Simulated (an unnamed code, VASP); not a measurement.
One calculation of TaN, two programs

```
Ta N
1.0
     2.90656    0.00000    0.00000
    -1.45328    2.51715    0.00000
     0.00000    0.00000    2.85150
Ta N
1 1
Cartesian
  0.0000 0.0000 1.4257
  1.4533 0.8391 0.0000
```

Alike in both runs: functional LDA; k mesh 24 × 24 × 20; occupations gaussian, width 0.1 eV; no spin polarisation.

The unnamed code relaxed the structure, and its values are those at the end. VASP's run is a single point on that final structure, the one shown.

|  | VASP | unnamed code |
| --- | --- | --- |
| version | VASP 6.6.1 | unnamed code |
| potentials or method | VASP PAW LDA potentials, release 64 (Ta_sv_GW, N) | scalar-relativistic, plane waves, PAW |
| plane-wave cutoff (eV) | 700 | 420 |
| valence electrons in the cell | 18 | 18 |

The unnamed code gave:

```
gap on the k mesh at the Fermi level (eV) : none
pressure (GPa)                            : 0.0
```

Task: Which values does VASP return?

Result: gap on the k mesh at the Fermi level (eV): none; pressure (GPa): 1.2.

The unnamed code warns that its potentials were made for another functional, while VASP's fit it. LDA's correlation is that of Perdew and Zunger in VASP and of Perdew and Wang (1992) in the unnamed code. A gap of «none» marks a metal or a gap that the smearing closes.

Spin-orbit coupling is off throughout.

How long it took:

- unnamed code: 21 s of wall time on 4 threads of an Intel Xeon Platinum 8259CL (Skylake/Cascade Lake), started by `dft run input.yaml --threads 4 --pin off --max-ram 10240MiB --backend cpu --events-out ev --progress --plain --runs-dir out`.

Each time is that of a single run on a shared host, so it is rough. The unnamed code's time covers its whole relaxation, of 4 steps. The unnamed code was a development build. These times show the scale of the cost.
